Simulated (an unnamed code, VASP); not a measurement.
**Two plane-wave programs on LiMgBN2**

```xyz
5
Lattice="-1.8851 1.8851 4.4285 1.8851 -1.8851 4.4285 1.8851 1.8851 -4.4285" Properties=species:S:1:pos:R:3 pbc="T T T"
Li    1.8851    0.0000    2.2143
Mg    0.0000    1.8851    2.2143
B     0.0000    0.0000    4.4285
N     0.0000    0.0000    5.7650
N     0.0000    0.0000    3.0920
```

Alike in both runs: task single point; functional PBE; k mesh 10 × 10 × 10; no spin polarisation.

|  | VASP | unnamed code |
| --- | --- | --- |
| version | VASP 6.6.1 | unnamed code |
| potentials or method | VASP PAW PBE potentials, release 64 (Li_sv, Mg, B, N) | plane waves, PAW |
| plane-wave cutoff (eV) | 520 | 420 |
| occupations | gaussian, width 0.01 eV | fixed |
| valence electrons in the cell | 18 | 26 |

|  | VASP | unnamed code | unnamed code less VASP |
| --- | --- | --- | --- |
| gap on the k mesh at the Fermi level (eV) | 2.69 | 2.70 | +0.005 |
| rms of the force components (eV/Å) | 0.101 | 0.103 | +0.0024 |

Atom by atom the forces differ by 0.002 eV/Å (rms over components). VASP's potentials hold 18 valence electrons a cell and the unnamed code's 26, so a difference there can come from the potentials and not from the codes.

Noted on VASP's run: the cutoff is under 1.25 times that of the potentials, so the pressure is a little rough.

Time and hardware:

|  | VASP | unnamed code |
| --- | --- | --- |
| wall time | not given | 6.8 s |
| run on | 1 core | 2 threads |
| processor | Intel Xeon 6975P-C (Granite Rapids) | Arm Neoverse V2 |
| launch command | `mpirun -np 1 vasp_std > vasp.out` | `dft run input.yaml --threads 2 --pin off --max-ram 3686MiB --backend cpu --events-out ev --progress --plain --runs-dir out` |

Each time is that of a single run on a host shared with other jobs, which can slow it. A run may also have computed things that aren't shown. The unnamed code was a development build.
